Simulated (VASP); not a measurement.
# In (Fd-3m) in VASP: further runs

The runs below take In through single point, relaxation of cell and atoms, with PBE.

All numbers are computed with VASP 6.6.1; they aren't measurements. Logs are shortened: lines on timing, memory, paths and dates and some standing lists are left out, and cuts for length are marked.

**1. The cell of the first run**

The structure is cubic, space group Fd-3m (No. 227). The conventional cell has a = 6.783 Å, b = 6.783 Å, c = 6.783 Å, α = 90.00°, β = 90.00°, γ = 90.00°. In (site symmetry -43m) has 4 In at 2.94 Å within 3.9 Å.

This isn't the form of In at room conditions, which is tetragonal.

**2. Single point, PBE**

INCAR

```
PREC = Accurate
ENCUT = 520
EDIFF = 1E-7
ISMEAR = -1
SIGMA = 0.05
LREAL = F
LASPH = T
NELM = 60
ALGO = Normal
ISIF = 2
LWAVE = F
LCHARG = T
GGA = PE
LELF = T
LVHAR = T
NBANDS = 20
```

KPOINTS

```
regular mesh
0
Gamma
  11 11 11
```

POSCAR

```
In
1.0
    0.0000000000      3.3916599030      3.3916599030
    3.3916599030      0.0000000000      3.3916599030
    3.3916599030      3.3916599030      0.0000000000
In
2
Direct
   -0.1250000000     -0.1250000000     -0.1250000000
    0.1250000000      0.1250000000      0.1250000000
```

Potentials or basis: VASP PAW PBE potentials, release 64 (In_d).

The run is started by

```
$ cat potpaw_PBE.64/In_d/POTCAR > POTCAR
$ mpirun -np 1 vasp_std > vasp.out
```

OUTCAR:

```text
PREC = Accurate
   ENCUT = 520
   EDIFF = 1E-7
   ISMEAR = -1
   LREAL = F
   LASPH = T
   NELM = 60
   ISIF = 2
   GGA = PE

 ion  position               nearest neighbor table
   1  0.875  0.875  0.875-   2 2.94   2 2.94   2 2.94   2 2.94
   2  0.125  0.125  0.125-   1 2.94   1 2.94   1 2.94   1 2.94

  LATTYP: Found a face centered cubic cell.
 ALAT       =     6.7833198060

  Lattice vectors:

 A1 = (   0.0000000000,   3.3916599030,   3.3916599030)
 A2 = (   3.3916599030,   0.0000000000,   3.3916599030)
 A3 = (   3.3916599030,   3.3916599030,   0.0000000000)

Analysis of symmetry for initial positions (statically):
=====================================================================
 Subroutine PRICEL returns:
 Original cell was already a primitive cell.

 Routine SETGRP: Setting up the symmetry group for a
 face centered cubic supercell.

 Subroutine GETGRP returns: Found 48 space group operations
 (whereof 12 operations were pure point group operations)
 out of a pool of 48 trial point group operations.

The static configuration has the point symmetry D_3d.
 The point group associated with its full space group is O_h .

Analysis of symmetry for dynamics (positions and initial velocities):
=====================================================================
 Subroutine PRICEL returns:
 Original cell was already a primitive cell.

 Routine SETGRP: Setting up the symmetry group for a
 face centered cubic supercell.

 Subroutine GETGRP returns: Found 48 space group operations
 (whereof 12 operations were pure point group operations)
 out of a pool of 48 trial point group operations.

The dynamic configuration has the point symmetry D_3d.
 The point group associated with its full space group is O_h .

 Subroutine INISYM returns: Found 48 space group operations
 (whereof 12 operations are pure point group operations),
 and found     1 'primitive' translations

----------------------------------------------------------------------------------------

                                     Primitive cell

  volume of cell :      78.0309

  direct lattice vectors                    reciprocal lattice vectors
     0.000000000  3.391659903  3.391659903    -0.147420441  0.147420441  0.147420441
     3.391659903  0.000000000  3.391659903     0.147420441 -0.147420441  0.147420441
     3.391659903  3.391659903  0.000000000     0.147420441  0.147420441 -0.147420441

[... 78 lines left out ...]
   LNONCOLLINEAR =      F non collinear calculations
   LSORBIT =      F    spin-orbit coupling
   LASPH  =      T    aspherical Exc in radial PAW
   ENCUT  =  520.0 eV  38.22 Ry    6.18 a.u.   8.92  8.92  8.92*2*pi/ulx,y,z
   NELM   =     60;   NELMIN=  2; NELMDL= -5     # of ELM steps
   EDIFF  = 0.1E-06   stopping-criterion for ELM
   LREAL  =      F    real-space projection
   EDIFFG = 0.1E-05   stopping-criterion for IOM
   NSW    =      0    number of steps for IOM
   IBRION =     -1    ionic relax: 0-MD 1-quasi-New 2-CG
   NFREE  =      0    steps in history (QN), initial steepest desc. (CG)
   ISIF   =      2    stress and relaxation
   ISYM   =      2    0-nonsym 1-usesym 2-fastsym
   POTIM  = 0.5000    time-step for ionic-motion
   TEBEG  =    0.0;   TEEND  =   0.0 temperature during run
   PSTRESS=    0.0 pullay stress
   NELECT =      26.0000    total number of electrons
   NUPDOWN=      -1.0000    fix difference up-down
   EMIN   =  10.00;   EMAX   =-10.00  energy-range for DOS
   EFERMI =   0.00;   METHOD = LEGACY
   ISMEAR =    -1;   SIGMA  =   0.05  broadening in eV -4-tet -1-fermi 0-gaus
   EFERMI_NEDOS =   21; number of points for ismear=-14 and -15
   IALGO  =     38    algorithm
   IMIX   =      4    mixing-type and parameters
     AMIX     =   0.40;   BMIX     =  1.00
     AMIX_MAG =   1.60;   BMIX_MAG =  1.00
  volume/ion in A,a.u.               =      39.02       263.29
  Fermi-wavevector in a.u.,A,eV,Ry     =   1.134951  2.144746 17.525842  1.288113
  Thomas-Fermi vector in A             =   2.271655
   LORBIT       =      0    0 simple, 1 ext, 2 COOP (PROOUT), +10 PAW based schemes
   GGA     = PE    functional components
   LHFCALC =     F    Hartree Fock is set to
   AEXX    =    0.0000 exact exchange contribution
   IVDW    =     0    specifies the selected vdW correction
   LEPSILON=     F    determine dielectric tensor
   LRPA    =     F    only Hartree local field effects (RPA)
 non-spin polarized calculation
  energy-cutoff  :      520.00
  volume of cell :       78.03
 maximum number of plane-waves:      2125
   NGX = 17   NGY = 17   NGZ = 17

 number of electron      25.9999983 magnetization

 Free energy of the ion-electron system (eV)
  ---------------------------------------------------
  ext. energy  EPLUGINS =         0.00000000
  ---------------------------------------------------
  free energy    TOTEN  =        -4.45143447 eV

  energy without entropy =       -4.43829720  energy(sigma->0) =       -4.44486584

 E-fermi :   3.4374     XC(G=0):  -8.1902

 val. band max:        3.3875182891   @ k =  -0.0909   0.0909   0.0000
 cond. band min:       3.4378059839   @ k =   0.3636   0.1818   0.0909
 fundamental gap:      0.0502876948
 Fermi energy:         3.4373777186

 k-point     1 :       0.0000    0.0000    0.0000
  band No.  band energies     occupation
      1     -11.1506      2.00000
      2     -11.1506      2.00000
      3     -11.1506      2.00000
      4     -11.0919      2.00000
      5     -11.0919      2.00000
      6     -10.7276      2.00000
[... 541 lines left out ...]
     19      10.6252      0.00000
     20      11.9205      0.00000

 [... further k-points ...]

------------------------ aborting loop because EDIFF is reached ----------------------------------------

  FORCE on cell =-STRESS in cart. coord.  units (eV):
  Direction    XX          YY          ZZ          XY          YZ          ZX
  --------------------------------------------------------------------------------------
  -------------------------------------------------------------------------------------
  Total       -0.2091342     -0.2091342     -0.2091342      0.0000000      0.0000000     -0.0000000
  in kB       -4.2940670     -4.2940670     -4.2940670      0.0000000      0.0000000     -0.0000000
  external PRESSURE =      -4.2940670 kB  Pullay stress =       0.0000000 kB

 VOLUME and BASIS-vectors are now :
 -----------------------------------------------------------------------------
  energy-cutoff  :      520.00
  volume of cell :       78.03
      direct lattice vectors                 reciprocal lattice vectors
     0.000000000  3.391659903  3.391659903    -0.147420441  0.147420441  0.147420441
     3.391659903  0.000000000  3.391659903     0.147420441 -0.147420441  0.147420441
     3.391659903  3.391659903  0.000000000     0.147420441  0.147420441 -0.147420441

 POSITION                                       TOTAL-FORCE (eV/Angst)
 -----------------------------------------------------------------------------------
      5.93540      5.93540      5.93540         0.000000     -0.000000     -0.000000
      0.84791      0.84791      0.84791        -0.000000      0.000000      0.000000
 -----------------------------------------------------------------------------------
    total drift:                                0.000000      0.000000      0.000000

  FREE ENERGIE OF THE ION-ELECTRON SYSTEM (eV)
  ---------------------------------------------------
  free  energy   TOTEN  =        -4.4514344686 eV

  energy  without entropy=       -4.4382972025  energy(sigma->0) =       -4.44486584
```

OSZICAR:

```text
N       E                     dE             d eps       ncg     rms          rms(c)
DAV:   1     0.207755934202E+03    0.20776E+03   -0.12906E+04  2240   0.156E+03
DAV:   2     0.121535029481E+02   -0.19560E+03   -0.19239E+03  2244   0.361E+02
DAV:   3    -0.391515621628E+01   -0.16069E+02   -0.15985E+02  2644   0.119E+02
DAV:   4    -0.443902774456E+01   -0.52387E+00   -0.52359E+00  2580   0.253E+01
DAV:   5    -0.446977610355E+01   -0.30748E-01   -0.30747E-01  3496   0.508E+00    0.309E+00
DAV:   6    -0.445043918636E+01    0.19337E-01   -0.60939E-02  3060   0.382E+00    0.145E+00
DAV:   7    -0.445058192859E+01   -0.14274E-03   -0.18708E-02  3036   0.195E+00    0.347E-01
DAV:   8    -0.445137784358E+01   -0.79591E-03   -0.20196E-03  2960   0.425E-01    0.533E-02
DAV:   9    -0.445141583789E+01   -0.37994E-04   -0.48682E-05  3132   0.499E-02    0.192E-02
DAV:  10    -0.445143253263E+01   -0.16695E-04   -0.33475E-05  2380   0.520E-02    0.101E-02
DAV:  11    -0.445143402436E+01   -0.14917E-05   -0.93659E-07  2484   0.777E-03    0.521E-03
DAV:  12    -0.445143434820E+01   -0.32385E-06   -0.77688E-07  1956   0.435E-03    0.602E-04
DAV:  13    -0.445143446285E+01   -0.11464E-06   -0.21498E-08  1704   0.179E-03    0.197E-04
DAV:  14    -0.445143446860E+01   -0.57548E-08   -0.82617E-09  1388   0.120E-03
   1 F= -.44514345E+01 E0= -.44448658E+01  d E =-.131373E-01
```

stdout:

```text
POSCAR found type information on POSCAR In
 POSCAR found :  1 types and       2 ions
 scaLAPACK will be used
 LDA part: xc-table for (Slater+PW92), standard interpolation
 POSCAR, INCAR and KPOINTS ok, starting setup
 FFT: planning ... GRIDC
 FFT: planning ... GRID_SOFT
 FFT: planning ... GRID
 WAVECAR not read
 entering main loop
```

It took 36 s on 1 thread of AMD EPYC 9R45 (Zen 5), shared host; peak memory 0.21 GiB.

What came out:

| Item | Value |
| --- | --- |
| Free energy | -4.4514 eV |
| Pressure | -0.4 GPa |
| Band gap on the k mesh | zero (bands 13 and 14 overlap by 2.93 eV) |

Caveat: spin-orbit coupling is left out, which moves the levels of the heavy elements.

**3. Relaxation of cell and atoms, PBE**

This run uses another cell than the first one, of 38.16 Å³/atom.

INCAR

```
SYSTEM = In
ALGO = Normal
EDIFF = 1E-7
EDIFFG = -0.005
ENCUT = 600
GGA = PE
IBRION = 2
ISIF = 3
ISMEAR = -1
LASPH = .True.
LCHARG = .False.
LREAL = .False.
LWAVE = .False.
NELM = 100
NSW = 45
PREC = Accurate
SIGMA = 0.05
```

KPOINTS

```
k-points
0
Gamma
  11 11 11
  0 0 0
```

POSCAR

```
In
1.0
    0.0000000000      3.3665427978      3.3665427978
    3.3665427978      0.0000000000      3.3665427978
    3.3665427978      3.3665427978      0.0000000000
In
2
Direct
   -0.1250000000     -0.1250000000     -0.1250000000
    0.1250000000      0.1250000000      0.1250000000
```

Potentials or basis: VASP PAW PBE potentials, release 64 (In_d).

The run is started by

```
$ cat potpaw_PBE.64/In_d/POTCAR > POTCAR
$ mpirun -np 1 vasp_std > vasp.out
```

OUTCAR:

```text
SYSTEM = In
   EDIFF = 1E-7
   EDIFFG = -0.005
   ENCUT = 600
   GGA = PE
   IBRION = 2
   ISIF = 3
   ISMEAR = -1
   LASPH = .True.
   LREAL = .False.
   NELM = 100
   NSW = 45
   PREC = Accurate

 ion  position               nearest neighbor table
   1  0.875  0.875  0.875-   2 2.92   2 2.92   2 2.92   2 2.92
   2  0.125  0.125  0.125-   1 2.92   1 2.92   1 2.92   1 2.92

  LATTYP: Found a face centered cubic cell.
 ALAT       =     6.7330855956

  Lattice vectors:
[... 718 lines left out ...]

  FORCE on cell =-STRESS in cart. coord.  units (eV):
  Direction    XX          YY          ZZ          XY          YZ          ZX
  --------------------------------------------------------------------------------------
  -------------------------------------------------------------------------------------
  Total        0.0034085      0.0034085      0.0034085     -0.0000000     -0.0000000      0.0000000
  in kB        0.0714586      0.0714586      0.0714586     -0.0000000     -0.0000000      0.0000000
  external PRESSURE =       0.0714586 kB  Pullay stress =       0.0000000 kB

 VOLUME and BASIS-vectors are now :
 -----------------------------------------------------------------------------
  energy-cutoff  :      600.00
  volume of cell :       76.42
      direct lattice vectors                 reciprocal lattice vectors
     0.000000000  3.368177654  3.368177654    -0.148448227  0.148448227  0.148448227
     3.368177654  0.000000000  3.368177654     0.148448227 -0.148448227  0.148448227
     3.368177654  3.368177654  0.000000000     0.148448227  0.148448227 -0.148448227

 POSITION                                       TOTAL-FORCE (eV/Angst)
 -----------------------------------------------------------------------------------
      5.89431      5.89431      5.89431        -0.000000      0.000000     -0.000000
      0.84204      0.84204      0.84204         0.000000     -0.000000      0.000000
 -----------------------------------------------------------------------------------
    total drift:                                0.000000      0.000000     -0.000000

  FREE ENERGIE OF THE ION-ELECTRON SYSTEM (eV)
  ---------------------------------------------------
  free  energy   TOTEN  =        -4.4533522333 eV

  energy  without entropy=       -4.4404253807  energy(sigma->0) =       -4.44688881

 reached required accuracy - stopping structural energy minimisation
```

OSZICAR:

```text
N       E                     dE             d eps       ncg     rms          rms(c)
DAV:   1     0.197107589190E+03    0.19711E+03   -0.14240E+04  1904   0.203E+03
DAV:   2     0.881100950267E+01   -0.18830E+03   -0.18673E+03  1904   0.390E+02
DAV:   3    -0.411003231093E+01   -0.12921E+02   -0.12874E+02  2351   0.125E+02
DAV:   4    -0.445712875596E+01   -0.34710E+00   -0.34695E+00  2244   0.244E+01
[... 14 lines left out ...]
DAV:   3    -0.445336313988E+01    0.83211E-04   -0.29777E-04  2422   0.311E-01    0.274E-02
DAV:   4    -0.445336235617E+01    0.78371E-06   -0.44960E-06  1963   0.217E-02    0.239E-02
DAV:   5    -0.445335472327E+01    0.76329E-05   -0.35161E-06  1950   0.146E-02    0.113E-02
DAV:   6    -0.445335223357E+01    0.24897E-05   -0.83358E-07  1697   0.512E-03    0.357E-03
DAV:   7    -0.445335223330E+01    0.26284E-09   -0.74568E-08  1155   0.473E-03
   2 F= -.44533522E+01 E0= -.44468888E+01  d E =-.159503E-04
```

CONTCAR:

```text
In
   1.00000000000000
     0.0000000000000000    3.3681776544263600    3.3681776544263600
     3.3681776544263600    0.0000000000000000    3.3681776544263600
     3.3681776544263600    3.3681776544263600    0.0000000000000000
  In
     2
Direct
     0.8750000000000000    0.8750000000000000    0.8750000000000000
     0.1250000000000000    0.1250000000000000    0.1250000000000000

  0.00000000E+00  0.00000000E+00  0.00000000E+00
  0.00000000E+00  0.00000000E+00  0.00000000E+00
```

Wall time 70 s (1 thread of AMD EPYC 9R45 (Zen 5), shared host); peak memory 0.25 GiB.

Results:

| Property | Result |
| --- | --- |
| Free energy | -4.4534 eV |
| Relaxed volume | 38.21 Å³/atom |
| Relaxed cell | a = 4.763 Å, b = 4.763 Å, c = 4.763 Å, α = 60.00°, β = 60.00°, γ = 60.00° |
| Space group after relaxing (to 0.1 Å) | Fd-3m (No. 227) |
| Energy gained by relaxing | 0.0 meV/atom |
| Ionic steps | 2 |
| Pressure after relaxing | 0.0 GPa |
| Band gap on the k mesh | zero (bands 13 and 14 overlap by 3.01 eV) |

Final structure:
```xyz
2
Lattice="0.0000 3.3682 3.3682 3.3682 0.0000 3.3682 3.3682 3.3682 0.0000" Properties=species:S:1:pos:R:3 pbc="T T T"
In    5.8943    5.8943    5.8943
In    0.8420    0.8420    0.8420
```

Levels at points of the mesh, in eV from the Fermi level:
| k point | band 9 | band 10 | band 11 | band 12 | band 13 | band 14 | band 15 | band 16 | band 17 |
| --- | --- | --- | --- | --- | --- | --- | --- | --- | --- |
| (0.00, 0.00, 0.00) | -14.12 | -14.12 | -7.81 | 1.91 | 2.25 | 2.25 | 2.25 | 3.92 | 3.92 |

Caveat: spin-orbit coupling is left out, which moves the levels of the heavy elements.

The gap in the log of VASP goes by the Fermi energy; the results here count the filled bands.